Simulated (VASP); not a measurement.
# YTi (Pm-3m) in VASP: a series of runs

YTi is run at these levels: PBE; tasks: single point.

Everything below comes from runs of VASP 6.6.1. Logs are shortened: lines on timing, memory, paths and dates and some standing lists are left out, and cuts for length are marked.

## Step 1: The cell of the first run

Symmetry: Pm-3m, No. 221, cubic system. Conventional cell: a = 3.590 Å, b = 3.590 Å, c = 3.590 Å, α = 90.00°, β = 90.00°, γ = 90.00°. Y (site symmetry m-3m) has 8 Ti at 3.11 Å and 6 Y at 3.59 Å within 4.1 Å. Within 4.1 Å of Ti (site symmetry m-3m) lie 8 Y at 3.11 Å and 6 Ti at 3.59 Å.

## Step 2: Single point, PBE (23.14 Å³/atom)

Input file INCAR:

```
SYSTEM = YTi
  PREC = Accurate
  ENCUT = 550
  EDIFF = 1E-6
  ISMEAR = -1
  SIGMA = 0.05
  LREAL = .FALSE.
  LASPH = .TRUE.
  NELM = 300
  ALGO = All
  ISIF = 2
  LWAVE = .FALSE.
  LCHARG = .FALSE.
  GGA = PE
  NBANDS = 18
  GGA_COMPAT = .FALSE.
  ISEARCH = 1
  KPAR = 4
```

Input file KPOINTS:

```
Automatic mesh
0
G
  8 8 8
  0 0 0
```

Input file POSCAR:

```
YTi
1.0
    3.5902818391      0.0000000000      0.0000000000
    0.0000000000      3.5902818391      0.0000000000
    0.0000000000      0.0000000000      3.5902818391
Y Ti
1 1
Direct
    0.5000000000      0.5000000000      0.5000000000
    0.0000000000      0.0000000000      0.0000000000
```

Potentials or basis: VASP PAW PBE potentials, release 64 (Y_sv, Ti_sv).

Run with:

```
cat potpaw_PBE.64/Y_sv/POTCAR potpaw_PBE.64/Ti_sv/POTCAR > POTCAR
mpirun -np 4 vasp_std > vasp.out
```

OUTCAR:

```text
SYSTEM = YTi
   PREC = Accurate
   ENCUT = 550
   EDIFF = 1E-6
   ISMEAR = -1
   LREAL = .FALSE.
   LASPH = .TRUE.
   NELM = 300
   ISIF = 2
   GGA = PE

 ion  position               nearest neighbor table
   1  0.500  0.500  0.500-   2 3.11   2 3.11   2 3.11   2 3.11   2 3.11   2 3.11   2 3.11   2 3.11

   2  0.000  0.000  0.000-   1 3.11   1 3.11   1 3.11   1 3.11   1 3.11   1 3.11   1 3.11   1 3.11

  LATTYP: Found a simple cubic cell.
 ALAT       =     3.5902818391

  Lattice vectors:

 A1 = (   3.5902818391,   0.0000000000,   0.0000000000)
 A2 = (   0.0000000000,   3.5902818391,   0.0000000000)
 A3 = (   0.0000000000,   0.0000000000,   3.5902818391)

Analysis of symmetry for initial positions (statically):
=====================================================================
 Subroutine PRICEL returns:
 Original cell was already a primitive cell.

 Routine SETGRP: Setting up the symmetry group for a
 simple cubic supercell.

 Subroutine GETGRP returns: Found 48 space group operations
 (whereof 48 operations were pure point group operations)
 out of a pool of 48 trial point group operations.

The static configuration has the point symmetry O_h .

Analysis of symmetry for dynamics (positions and initial velocities):
=====================================================================
 Subroutine PRICEL returns:
 Original cell was already a primitive cell.

 Routine SETGRP: Setting up the symmetry group for a
 simple cubic supercell.

 Subroutine GETGRP returns: Found 48 space group operations
 (whereof 48 operations were pure point group operations)
 out of a pool of 48 trial point group operations.

The dynamic configuration has the point symmetry O_h .

 Subroutine INISYM returns: Found 48 space group operations
 (whereof 48 operations are pure point group operations),
 and found     1 'primitive' translations

----------------------------------------------------------------------------------------

                                     Primitive cell

  volume of cell :      46.2792

  direct lattice vectors                    reciprocal lattice vectors
     3.590281839  0.000000000  0.000000000     0.278529666  0.000000000  0.000000000
     0.000000000  3.590281839  0.000000000     0.000000000  0.278529666  0.000000000
     0.000000000  0.000000000  3.590281839     0.000000000  0.000000000  0.278529666

  length of vectors
[... 78 lines left out ...]
   LSORBIT =      F    spin-orbit coupling
   LASPH  =      T    aspherical Exc in radial PAW
   ENCUT  =  550.0 eV  40.42 Ry    6.36 a.u.   6.87  6.87  6.87*2*pi/ulx,y,z
   NELM   =    300;   NELMIN=  2; NELMDL= -5     # of ELM steps
   EDIFF  = 0.1E-05   stopping-criterion for ELM
   LREAL  =      F    real-space projection
   EDIFFG = 0.1E-04   stopping-criterion for IOM
   NSW    =      0    number of steps for IOM
   IBRION =     -1    ionic relax: 0-MD 1-quasi-New 2-CG
   NFREE  =      0    steps in history (QN), initial steepest desc. (CG)
   ISIF   =      2    stress and relaxation
   ISYM   =      2    0-nonsym 1-usesym 2-fastsym
   POTIM  = 0.5000    time-step for ionic-motion
   TEBEG  =    0.0;   TEEND  =   0.0 temperature during run
   PSTRESS=    0.0 pullay stress
   NELECT =      23.0000    total number of electrons
   NUPDOWN=      -1.0000    fix difference up-down
   EMIN   =  10.00;   EMAX   =-10.00  energy-range for DOS
   EFERMI =   0.00;   METHOD = LEGACY
   ISMEAR =    -1;   SIGMA  =   0.05  broadening in eV -4-tet -1-fermi 0-gaus
   EFERMI_NEDOS =   21; number of points for ismear=-14 and -15
   IALGO  =     58    algorithm
   IMIX   =      4    mixing-type and parameters
     AMIX     =   0.40;   BMIX     =  1.00
     AMIX_MAG =   1.60;   BMIX_MAG =  1.00
  volume/ion in A,a.u.               =      23.14       156.15
  Fermi-wavevector in a.u.,A,eV,Ry     =   1.296748  2.450498 22.878948  1.681555
  Thomas-Fermi vector in A             =   2.428184
   LORBIT       =      0    0 simple, 1 ext, 2 COOP (PROOUT), +10 PAW based schemes
   GGA     = PE    functional components
   LHFCALC =     F    Hartree Fock is set to
   AEXX    =    0.0000 exact exchange contribution
   IVDW    =     0    specifies the selected vdW correction
   LEPSILON=     F    determine dielectric tensor
   LRPA    =     F    only Hartree local field effects (RPA)
 non-spin polarized calculation
  energy-cutoff  :      550.00
  volume of cell :       46.28
 maximum number of plane-waves:      1376
 NGX is ok and might be reduce to    28

 number of electron      23.0000008 magnetization

 Free energy of the ion-electron system (eV)
  ---------------------------------------------------
  ext. energy  EPLUGINS =         0.00000000
  ---------------------------------------------------
  free energy    TOTEN  =       -13.51636067 eV

  energy without entropy =      -13.47796873  energy(sigma->0) =      -13.49716470

 E-fermi :   5.2938     XC(G=0): -10.5419

 val. band max:        5.2609832265   @ k =   0.3750   0.3750   0.1250
 cond. band min:       5.3156942153   @ k =   0.3750   0.3750   0.2500
 fundamental gap:      0.0547109888
 Fermi energy:         5.2937546384

 k-point     1 :       0.0000    0.0000    0.0000
  band No.  band energies     occupation
      1     -51.6481      2.00000
      2     -36.5266      2.00000
      3     -27.8844      2.00000
      4     -27.8844      2.00000
      5     -27.8844      2.00000
      6     -16.4389      2.00000
[... 481 lines left out ...]
      5     -27.8820      2.00000
      6     -16.7276      2.00000
[... 10 lines left out ...]
     17       8.8001      0.00000
     18      10.6554      0.00000

 [... further k-points ...]

------------------------ aborting loop because EDIFF is reached ----------------------------------------

  FORCE on cell =-STRESS in cart. coord.  units (eV):
  Direction    XX          YY          ZZ          XY          YZ          ZX
  --------------------------------------------------------------------------------------
  -------------------------------------------------------------------------------------
  Total        0.6144159      0.6144159      0.6144159      0.0000000     -0.0000000      0.0000000
  in kB       21.2709747     21.2709747     21.2709747      0.0000000     -0.0000000      0.0000000
  external PRESSURE =      21.2709747 kB  Pullay stress =       0.0000000 kB

 VOLUME and BASIS-vectors are now :
 -----------------------------------------------------------------------------
  energy-cutoff  :      550.00
  volume of cell :       46.28
      direct lattice vectors                 reciprocal lattice vectors
     3.590281839  0.000000000  0.000000000     0.278529666  0.000000000  0.000000000
     0.000000000  3.590281839  0.000000000     0.000000000  0.278529666  0.000000000
     0.000000000  0.000000000  3.590281839     0.000000000  0.000000000  0.278529666

 POSITION                                       TOTAL-FORCE (eV/Angst)
 -----------------------------------------------------------------------------------
      1.79514      1.79514      1.79514         0.000000      0.000000      0.000000
      0.00000      0.00000      0.00000         0.000000      0.000000      0.000000
 -----------------------------------------------------------------------------------
    total drift:                                0.000000      0.000000      0.000000

  FREE ENERGIE OF THE ION-ELECTRON SYSTEM (eV)
  ---------------------------------------------------
  free  energy   TOTEN  =       -13.5163606657 eV

  energy  without entropy=      -13.4779680277  energy(sigma->0) =      -13.49716435
```

OSZICAR:

```text
N       E                     dE             d eps       ncg     rms           ort
DAV:   1     0.185372431253E+03    0.18537E+03   -0.12902E+04   630   0.150E+03
DAV:   2    -0.266831436402E+00   -0.18564E+03   -0.18264E+03   630   0.378E+02
DAV:   3    -0.146246458953E+02   -0.14358E+02   -0.14099E+02   630   0.838E+01
DAV:   4    -0.151395912230E+02   -0.51495E+00   -0.51303E+00   630   0.142E+01
DAV:   5    -0.151556337385E+02   -0.16043E-01   -0.16026E-01   630   0.207E+00
SDA:   6    -0.812355166093E+01    0.70321E+01   -0.16026E-01   630   0.349E+02   0.000E+00
CGA:   7    -0.125841003952E+02   -0.44605E+01   -0.40208E+01   630   0.377E+01   0.714E+00
CGA:   8    -0.133041842028E+02   -0.72008E+00   -0.71837E+00   630   0.105E+01  -0.158E+00
CGA:   9    -0.134333943427E+02   -0.12921E+00   -0.12919E+00   630   0.224E+00   0.177E-02
CGA:  10    -0.134825955149E+02   -0.49201E-01   -0.49209E-01   630   0.123E+00  -0.407E-03
CGA:  11    -0.135018018843E+02   -0.19206E-01   -0.19197E-01   630   0.339E-01  -0.292E-03
CGA:  12    -0.135094492053E+02   -0.76473E-02   -0.76473E-02   630   0.168E-01   0.116E-04
[... 19 lines left out ...]
CGA:  32    -0.135163599446E+02   -0.13427E-05   -0.13576E-05   630   0.271E-05  -0.982E-07
CGA:  33    -0.135163606657E+02   -0.72109E-06   -0.71216E-06   630   0.197E-05  -0.156E-06
   1 F= -.13516361E+02 E0= -.13497164E+02  d E =-.383926E-01
```

stdout:

```text
POSCAR found type information on POSCAR Y Ti
 POSCAR found :  2 types and       2 ions
 scaLAPACK will be used
 LDA part: xc-table for (Slater+PW92), standard interpolation
 POSCAR, INCAR and KPOINTS ok, starting setup
 FFT: planning ... GRIDC
 FFT: planning ... GRID_SOFT
[... 52 lines left out ...]
 gam= 0.886 trial= 0.635  step=  0.6410 mean=  0.6353
 gam= 0.552 g(H,U,f)=  0.263E-05 0.773E-07 0.142E-07 ort(H,U,f) = 0.307E-06-0.439E-07-0.375E-07
 gam= 0.552 trial= 0.636  step=  0.9524 mean=  0.6359
 gam= 0.995 g(H,U,f)=  0.224E-05 0.415E-06 0.569E-07 ort(H,U,f) =-0.287E-07-0.383E-07-0.312E-07
 gam= 0.995 trial= 0.668  step=  0.5446 mean=  0.6675
 gam= 0.727 g(H,U,f)=  0.159E-05 0.354E-06 0.266E-07 ort(H,U,f) = 0.193E-06-0.333E-06-0.149E-07
 gam= 0.727 trial= 0.655  step=  0.6994 mean=  0.6552
 final diagonalization occupied
```

Run time: 15 s. Hardware: 4 MPI ranks of AMD EPYC 9R45 (Zen 5), shared host; peak memory 0.18 GiB.

Results:

| Item | Value |
| --- | --- |
| Free energy | -13.5164 eV |
| Pressure | 2.1 GPa |
| Band gap on the k mesh | zero (an odd number of electrons rules out a gap without spin polarisation) |

Levels at points of the mesh, in eV from the Fermi level:
```tsv
k point	band 7	band 8	band 9	band 10	band 11	band 12	band 13	band 14	band 15	band 16
(0.00, 0.00, 0.00)	-21.73	-21.73	-5.30	-1.84	-1.84	0.97	0.97	0.97	3.13	3.13
(0.50, 0.00, 0.00)	-21.71	-21.71	-2.42	-2.05	-0.24	0.73	0.87	0.87	1.47	2.37
(0.50, 0.50, 0.00)	-22.02	-21.68	-2.56	-1.93	-0.21	-0.21	1.27	1.27	2.05	2.20
(0.50, 0.50, 0.50)	-22.00	-22.00	-0.68	-0.68	-0.68	-0.10	-0.10	-0.10	2.10	2.10
```

## Step 3: Single point, PBE (22.23 Å³/atom)

This run uses another cell than the first one, of 22.23 Å³/atom.

Input file INCAR:

```
SYSTEM = YTi
ALGO = All ; EDIFF = 1E-6
ENCUT = 550 ; GGA = PE
GGA_COMPAT = .False. ; ISEARCH = 1
ISIF = 2 ; ISMEAR = -1
KPAR = 4 ; LASPH = .True.
LCHARG = .True. ; LREAL = .False.
LVHAR = .True. ; LWAVE = .False.
NBANDS = 18 ; NELM = 300
PREC = Accurate ; SIGMA = 0.05
```

Input file KPOINTS:

```
k-points
0
Gamma
  8 8 8
  0 0 0
```

Input file POSCAR:

```
YTi
1.0
    3.5427228374      0.0000000000      0.0000000000
    0.0000000000      3.5427228374      0.0000000000
    0.0000000000      0.0000000000      3.5427228374
Y Ti
1 1
Direct
    0.5000000000      0.5000000000      0.5000000000
    0.0000000000      0.0000000000      0.0000000000
```

Potentials or basis: VASP PAW PBE potentials, release 64 (Y_sv, Ti_sv).

Run with:

```
cat potpaw_PBE.64/Y_sv/POTCAR potpaw_PBE.64/Ti_sv/POTCAR > POTCAR
mpirun -np 4 vasp_std > vasp.out
```

Wall time 39 s (4 MPI ranks of Intel Xeon Platinum 8259CL at 2.50GHz (Skylake/Cascade Lake), shared host); peak memory 0.19 GiB.

The run converged. Its results:

* Free energy: -13.4771 eV
* Pressure: 4.9 GPa
* Band gap on the k mesh: zero (an odd number of electrons rules out a gap without spin polarisation)

Levels at points of the mesh, in eV from the Fermi level:
```
           k point  band 7  band 8  band 9  band 10  band 11  band 12  band 13  band 14  band 15  band 16
(0.00, 0.00, 0.00)  -21.63  -21.63   -5.37    -1.97    -1.97     1.00     1.00     1.00     3.24     3.24
(0.50, 0.00, 0.00)  -21.61  -21.61   -2.42    -2.00    -0.29     0.68     0.91     0.91     1.53     2.43
(0.50, 0.50, 0.00)  -21.95  -21.57   -2.66    -2.00    -0.26    -0.26     1.41     1.41     2.15     2.31
(0.50, 0.50, 0.50)  -21.93  -21.93   -0.72    -0.72    -0.72    -0.07    -0.07    -0.07     2.19     2.19
```

Caveat: the cell stands under pressure.

The gap in the log of VASP goes by the Fermi energy; the results here count the filled bands.